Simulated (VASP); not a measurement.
# ScAl2 (Cmcm) in VASP: single point with PBE

Aim: the single point of ScAl2 with PBE.

Program: VASP 6.6.1. These are calculated values, not measurements. Logs are shortened: lines on timing, memory, paths and dates and some standing lists are left out, and cuts for length are marked.

## (1) The cell of the first run

Symmetry: Cmcm, No. 63, orthorhombic system. Conventional cell: a = 8.575 Å, b = 4.951 Å, c = 4.682 Å, α = 90.00°, β = 90.00°, γ = 90.00°. Sc (site symmetry m2m) has 10 Al at 2.86 Å and 2 Sc at 2.86 Å within 3.8 Å. Al (site symmetry m) has 7 Al at 2.86 Å and 5 Sc at 2.86 Å within 3.8 Å.

## (2) Single point, PBE

INCAR

```
SYSTEM = ScAl2
PREC = Accurate ; ENCUT = 520
EDIFF = 1E-6 ; ISMEAR = 0
SIGMA = 0.1 ; LREAL = .False.
LASPH = .True. ; NELM = 60
ALGO = Fast ; ISIF = 2
LWAVE = .False. ; LCHARG = .False.
GGA = PE ; NBANDS = 26
```

KPOINTS

```
Automatic mesh
0
Gamma
  6 6 4
  0 0 0
```

POSCAR

```
ScAl2
1.0
    4.2874484300     -2.4753595100      0.0000000000
    4.2874484300      2.4753595100      0.0000000000
    0.0000000000      0.0000000000      4.6824400300
Sc Al
2 4
Direct
    0.6666666700      0.3333333300      0.7500000000
    0.3333333300      0.6666666700      0.2500000000
    0.0000000000      0.6666666700      0.7500000000
    0.3333333300      0.0000000000      0.7500000000
    0.0000000000      0.3333333300      0.2500000000
    0.6666666700      0.0000000000      0.2500000000
```

Potentials or basis: VASP PAW PBE potentials, release 64 (Sc_sv, Al).

Command:

```bash
cat potpaw_PBE.64/Sc_sv/POTCAR potpaw_PBE.64/Al/POTCAR > POTCAR
mpirun -np 1 vasp_std > vasp.out
```

OUTCAR:

```text
SYSTEM = ScAl2
   PREC = Accurate
   ENCUT = 520
   EDIFF = 1E-6
   ISMEAR = 0
   LREAL = .False.
   LASPH = .True.
   NELM = 60
   ISIF = 2
   GGA = PE

 ion  position               nearest neighbor table
   1  0.667  0.333  0.750-   4 2.86   3 2.86   4 2.86   3 2.86   4 2.86   3 2.86   5 2.86   6 2.86
                             5 2.86   6 2.86   2 2.86   2 2.86
   2  0.333  0.667  0.250-   5 2.86   6 2.86   6 2.86   5 2.86   6 2.86   5 2.86   3 2.86   4 2.86
                             3 2.86   4 2.86   1 2.86   1 2.86
   3  0.000  0.667  0.750-   4 2.86   1 2.86   1 2.86   1 2.86   4 2.86   4 2.86   2 2.86   2 2.86
                             6 2.86   6 2.86   5 2.86   5 2.86
   4  0.333  0.000  0.750-   3 2.86   1 2.86   1 2.86   3 2.86   1 2.86   3 2.86   2 2.86   2 2.86
                             5 2.86   5 2.86   6 2.86   6 2.86
   5  0.000  0.333  0.250-   6 2.86   2 2.86   2 2.86   6 2.86   6 2.86   2 2.86   1 2.86   1 2.86
                             4 2.86   4 2.86   3 2.86   3 2.86
   6  0.667  0.000  0.250-   5 2.86   2 2.86   2 2.86   2 2.86   5 2.86   5 2.86   1 2.86   1 2.86
                             3 2.86   3 2.86   4 2.86   4 2.86

  LATTYP: Found a hexagonal cell.
 ALAT       =     4.9507190128
 C/A-ratio  =     0.9458100971

  Lattice vectors:

 A1 = (  -4.2874484300,  -2.4753595100,   0.0000000000)
 A2 = (   4.2874484300,  -2.4753595100,   0.0000000000)
 A3 = (   0.0000000000,   0.0000000000,   4.6824400300)

Analysis of symmetry for initial positions (statically):
=====================================================================
 Subroutine PRICEL returns:
 Original cell was already a primitive cell.

 Routine SETGRP: Setting up the symmetry group for a
 hexagonal supercell.

 Subroutine GETGRP returns: Found  8 space group operations
 (whereof  4 operations were pure point group operations)
 out of a pool of 24 trial point group operations.

The static configuration has the point symmetry C_2h.
 The point group associated with its full space group is D_2h.

Analysis of symmetry for dynamics (positions and initial velocities):
=====================================================================
 Subroutine PRICEL returns:
 Original cell was already a primitive cell.

 Routine SETGRP: Setting up the symmetry group for a
 hexagonal supercell.

 Subroutine GETGRP returns: Found  8 space group operations
 (whereof  4 operations were pure point group operations)
 out of a pool of 24 trial point group operations.

The dynamic configuration has the point symmetry C_2h.
 The point group associated with its full space group is D_2h.

 Subroutine INISYM returns: Found  8 space group operations
 (whereof  4 operations are pure point group operations),
 and found     1 'primitive' translations

----------------------------------------------------------------------------------------

                                     Primitive cell

  volume of cell :      99.3892

  direct lattice vectors                    reciprocal lattice vectors
     4.287448430 -2.475359510  0.000000000     0.116619478 -0.201990862  0.000000000
     4.287448430  2.475359510  0.000000000     0.116619478  0.201990862  0.000000000
     0.000000000  0.000000000  4.682440030     0.000000000  0.000000000  0.213563867

  length of vectors
     4.950719013  4.950719013  4.682440030     0.233238957  0.233238957  0.213563867

  position of ions in fractional coordinates (direct lattice)
     0.666666670  0.333333330  0.750000000
     0.333333330  0.666666670  0.250000000
     0.000000000  0.666666670  0.750000000
     0.333333330  0.000000000  0.750000000
     0.000000000  0.333333330  0.250000000
     0.666666670  0.000000000  0.250000000

  ion indices of the primitive-cell ions
   primitive index   ion index
                 1           1
                 2           2
                 3           3
                 4           4
                 5           5
                 6           6

----------------------------------------------------------------------------------------

 KPOINTS: Automatic mesh

Automatic generation of k-mesh.
 Grid dimensions read from file:
 generate k-points for:    6    6    4

 Generating k-lattice:

  Cartesian coordinates                     Fractional coordinates (reciprocal lattice)
     0.019436580 -0.033665144  0.000000000     0.166666667 -0.000000000  0.000000000
     0.019436580  0.033665144  0.000000000    -0.000000000  0.166666667  0.000000000
     0.000000000  0.000000000  0.053390967     0.000000000  0.000000000  0.250000000

  Length of vectors
     0.038873159  0.038873159  0.053390967

  Shift w.r.t. Gamma in fractional coordinates (k-lattice)
     0.000000000  0.000000000  0.000000000

 Subroutine IBZKPT returns following result:
 ===========================================

 Found     39 irreducible k-points:

 Following reciprocal coordinates:
            Coordinates               Weight
  0.000000  0.000000  0.000000      1.000000
  0.166667  0.000000  0.000000      4.000000
  0.166667  0.166667  0.000000      2.000000
  0.333333  0.000000  0.000000      4.000000
  0.333333  0.333333  0.000000      2.000000
  0.500000 -0.000000  0.000000      2.000000
[... 16 lines left out ...]
  0.500000  0.166667  0.250000      8.000000
  0.333333  0.500000  0.250000      8.000000
 [... further k-points ...]
   k-points           NKPTS =     39   k-points in BZ     NKDIM =     39   number of bands    NBANDS=     26
   number of dos      NEDOS =    301   number of ions     NIONS =      6
   total plane-waves  NPLWV =  57600
   dimension x,y,z NGX =    40 NGY =   40 NGZ =   36
   dimension x,y,z NGXF=    80 NGYF=   80 NGZF=   72
   ions per type =               2   4
   NGX,Y,Z   is equivalent  to a cutoff of  13.43, 13.43, 12.78 a.u.
   NGXF,Y,Z  is equivalent  to a cutoff of  26.86, 26.86, 25.56 a.u.
 SYSTEM =  ScAl2
   PREC   = accura    normal or accurate (medium, high low for compatibility)
   ISTART =      0    job   : 0-new  1-cont  2-samecut
   ICHARG =      2    charge: 1-file 2-atom 10-const
   ISPIN  =      1    spin polarized calculation?
   LNONCOLLINEAR =      F non collinear calculations
   LSORBIT =      F    spin-orbit coupling
   LASPH  =      T    aspherical Exc in radial PAW
   ENCUT  =  520.0 eV  38.22 Ry    6.18 a.u.   9.21  9.21  8.71*2*pi/ulx,y,z
   NELM   =     60;   NELMIN=  2; NELMDL= -5     # of ELM steps
   EDIFF  = 0.1E-05   stopping-criterion for ELM
   LREAL  =      F    real-space projection
   EDIFFG = 0.1E-04   stopping-criterion for IOM
   NSW    =      0    number of steps for IOM
   IBRION =     -1    ionic relax: 0-MD 1-quasi-New 2-CG
   NFREE  =      0    steps in history (QN), initial steepest desc. (CG)
   ISIF   =      2    stress and relaxation
   ISYM   =      2    0-nonsym 1-usesym 2-fastsym
   POTIM  = 0.5000    time-step for ionic-motion
   TEBEG  =    0.0;   TEEND  =   0.0 temperature during run
   PSTRESS=    0.0 pullay stress
   NELECT =      34.0000    total number of electrons
   NUPDOWN=      -1.0000    fix difference up-down
   EMIN   =  10.00;   EMAX   =-10.00  energy-range for DOS
   EFERMI =   0.00;   METHOD = LEGACY
   ISMEAR =     0;   SIGMA  =   0.10  broadening in eV -4-tet -1-fermi 0-gaus
   EFERMI_NEDOS =   21; number of points for ismear=-14 and -15
   IALGO  =     68    algorithm
   IMIX   =      4    mixing-type and parameters
     AMIX     =   0.40;   BMIX     =  1.00
     AMIX_MAG =   1.60;   BMIX_MAG =  1.00
  volume/ion in A,a.u.               =      16.56       111.79
  Fermi-wavevector in a.u.,A,eV,Ry     =   1.144954  2.163649 17.836142  1.310919
  Thomas-Fermi vector in A             =   2.281644
   LORBIT       =      0    0 simple, 1 ext, 2 COOP (PROOUT), +10 PAW based schemes
   GGA     = PE    functional components
   LHFCALC =     F    Hartree Fock is set to
   AEXX    =    0.0000 exact exchange contribution
   IVDW    =     0    specifies the selected vdW correction
   LEPSILON=     F    determine dielectric tensor
   LRPA    =     F    only Hartree local field effects (RPA)
 non-spin polarized calculation
 RMM-DIIS sequential band-by-band and
 Gauss-broadening in eV      SIGMA  =   0.10
  energy-cutoff  :      520.00
  volume of cell :       99.39
 maximum number of plane-waves:      2694
 NGX is ok and might be reduce to    40
   NGX = 19   NGY = 19   NGZ = 17

 number of electron      33.9999997 magnetization

 Free energy of the ion-electron system (eV)
  ---------------------------------------------------
  ext. energy  EPLUGINS =         0.00000000
  ---------------------------------------------------
  free energy    TOTEN  =       -27.75572772 eV

  energy without entropy =      -27.73021421  energy(sigma->0) =      -27.74297097

 E-fermi :   7.3733     XC(G=0): -10.6595

 val. band max:        7.3637819953   @ k =   0.5000  -0.0000   0.2500
 cond. band min:       7.3898574746   @ k =  -0.3333   0.3333   0.0000
 fundamental gap:      0.0260754793
 Fermi energy:         7.3732983082

 k-point     1 :       0.0000    0.0000    0.0000
  band No.  band energies     occupation
      1     -41.5282      2.00000
      2     -41.4313      2.00000
      3     -20.4840      2.00000
      4     -20.3047      2.00000
      5     -20.2343      2.00000
      6     -20.1410      2.00000
[... 18 lines left out ...]
     25      10.8376      0.00000
     26      12.4836      0.00000

 k-point     2 :       0.1667    0.0000    0.0000
  band No.  band energies     occupation
      1     -41.5278      2.00000
      2     -41.4316      2.00000
      3     -20.4817      2.00000
      4     -20.3011      2.00000
      5     -20.2348      2.00000
      6     -20.1419      2.00000
[... 18 lines left out ...]
     25      11.1572      0.00000
     26      11.5301      0.00000

 k-point     3 :       0.1667    0.1667    0.0000
  band No.  band energies     occupation
      1     -41.5281      2.00000
      2     -41.4313      2.00000
      3     -20.4836      2.00000
      4     -20.3052      2.00000
      5     -20.2375      2.00000
      6     -20.1411      2.00000
[... 18 lines left out ...]
     25      10.6215      0.00000
     26      11.3016      0.00000

 k-point     4 :       0.3333    0.0000    0.0000
  band No.  band energies     occupation
      1     -41.5270      2.00000
      2     -41.4323      2.00000
      3     -20.4769      2.00000
      4     -20.2931      2.00000
      5     -20.2359      2.00000
      6     -20.1437      2.00000
[... 18 lines left out ...]
     25      11.5139      0.00000
     26      11.8619      0.00000

 k-point     5 :       0.3333    0.3333    0.0000
  band No.  band energies     occupation
      1     -41.5280      2.00000
      2     -41.4313      2.00000
      3     -20.4828      2.00000
      4     -20.3060      2.00000
      5     -20.2441      2.00000
      6     -20.1410      2.00000
[... 18 lines left out ...]
     25      10.9537      0.00000
     26      11.4786      0.00000

 k-point     6 :       0.5000   -0.0000    0.0000
  band No.  band energies     occupation
      1     -41.5265      2.00000
      2     -41.4326      2.00000
      3     -20.4745      2.00000
      4     -20.2886      2.00000
      5     -20.2364      2.00000
      6     -20.1445      2.00000
[... 427 lines left out ...]
 k-point    21 :       0.3333    0.1667    0.2500
  band No.  band energies     occupation
      1     -41.5136      2.00000
      2     -41.4457      2.00000
      3     -20.4726      2.00000
      4     -20.3454      2.00000
      5     -20.2251      2.00000
      6     -20.1559      2.00000
[... 18 lines left out ...]
     25      10.9949      0.00000
     26      11.2676      0.00000

 k-point    22 :      -0.1667    0.1667    0.2500
  band No.  band energies     occupation
      1     -41.5131      2.00000
      2     -41.4462      2.00000
      3     -20.4759      2.00000
      4     -20.3469      2.00000
      5     -20.2206      2.00000
      6     -20.1566      2.00000
[... 18 lines left out ...]
     25      11.6756      0.00000
     26      11.7256      0.00000

 k-point    23 :       0.5000    0.1667    0.2500
  band No.  band energies     occupation
      1     -41.5130      2.00000
      2     -41.4462      2.00000
      3     -20.4756      2.00000
      4     -20.3476      2.00000
      5     -20.2249      2.00000
      6     -20.1573      2.00000
[... 18 lines left out ...]
     25      11.1824      0.00000
     26      11.4995      0.00000

 k-point    24 :       0.3333    0.5000    0.2500
  band No.  band energies     occupation
      1     -41.5135      2.00000
      2     -41.4457      2.00000
      3     -20.4723      2.00000
      4     -20.3460      2.00000
      5     -20.2294      2.00000
      6     -20.1566      2.00000
[... 18 lines left out ...]
     25      11.5150      0.00000
     26      12.0293      0.00000

 [... further k-points ...]

------------------------ aborting loop because EDIFF is reached ----------------------------------------

  FORCE on cell =-STRESS in cart. coord.  units (eV):
  Direction    XX          YY          ZZ          XY          YZ          ZX
  --------------------------------------------------------------------------------------
  -------------------------------------------------------------------------------------
  Total       12.5519456      5.8984103      4.2303176      0.0000000      0.0000000      0.0000000
  in kB      202.3402209     95.0837162     68.1936835      0.0000000      0.0000000      0.0000000
  external PRESSURE =     121.8725402 kB  Pullay stress =       0.0000000 kB

 VOLUME and BASIS-vectors are now :
 -----------------------------------------------------------------------------
  energy-cutoff  :      520.00
  volume of cell :       99.39
      direct lattice vectors                 reciprocal lattice vectors
     4.287448430 -2.475359510  0.000000000     0.116619478 -0.201990862  0.000000000
     4.287448430  2.475359510  0.000000000     0.116619478  0.201990862  0.000000000
     0.000000000  0.000000000  4.682440030     0.000000000  0.000000000  0.213563867

 POSITION                                       TOTAL-FORCE (eV/Angst)
 -----------------------------------------------------------------------------------
      4.28745     -0.82512      3.51183         0.000000     -0.902335     -0.000000
      4.28745      0.82512      1.17061         0.000000      0.902335      0.000000
      2.85830      1.65024      3.51183        -0.235582      0.436229     -0.000000
      1.42915     -0.82512      3.51183         0.235582      0.436229     -0.000000
      1.42915      0.82512      1.17061         0.235582     -0.436229     -0.000000
      2.85830     -1.65024      1.17061        -0.235582     -0.436229      0.000000
 -----------------------------------------------------------------------------------
    total drift:                               -0.000000     -0.000000     -0.000000

  FREE ENERGIE OF THE ION-ELECTRON SYSTEM (eV)
  ---------------------------------------------------
  free  energy   TOTEN  =       -27.7557277184 eV

  energy  without entropy=      -27.7302142136  energy(sigma->0) =      -27.74297097
```

It took 2.8 min on 1 thread of Intel Xeon 8259CL, shared host; peak memory 0.28 GiB.

Results:

```
Free energy            : -27.7557 eV
Pressure               : 12.2 GPa
Largest force          : 0.902 eV/Å
Band gap on the k mesh : zero (bands 17 and 18 overlap by 0.91 eV)
```

Forces on the atoms (eV/Å):
```
Sc   0.000 -0.902  0.000
Sc   0.000  0.902  0.000
Al  -0.236  0.436  0.000
Al   0.236  0.436  0.000
Al   0.236 -0.436  0.000
Al  -0.236 -0.436  0.000
```

Levels at points of the mesh, in eV from the Fermi level:
| k point | band 14 | band 15 | band 16 | band 17 | band 18 | band 19 | band 20 | band 21 |
| --- | --- | --- | --- | --- | --- | --- | --- | --- |
| (0.00, 0.00, 0.00) | -3.00 | -1.29 | -1.20 | -0.34 | -0.11 | 0.23 | 0.90 | 1.87 |
| (0.50, 0.00, 0.00) | -1.79 | -1.66 | -1.08 | -0.20 | -0.08 | 0.39 | 0.66 | 0.95 |
| (0.50, 0.50, 0.00) | -1.63 | -1.52 | -1.02 | 0.08 | 0.38 | 0.94 | 1.09 | 1.12 |
| (0.00, 0.00, 0.50) | -2.39 | -1.47 | -1.47 | 0.15 | 0.15 | 0.17 | 0.17 | 0.52 |
| (0.50, 0.00, 0.50) | -2.48 | -1.79 | -1.79 | 0.44 | 0.44 | 0.69 | 0.69 | 2.48 |
| (0.50, 0.50, 0.50) | -2.52 | -1.89 | -1.89 | 0.31 | 0.31 | 0.70 | 0.70 | 2.43 |

Caveat: the stress differs along the axes, from 7 to 20 GPa.

The gap in the log of VASP goes by the Fermi energy; the results here count the filled bands.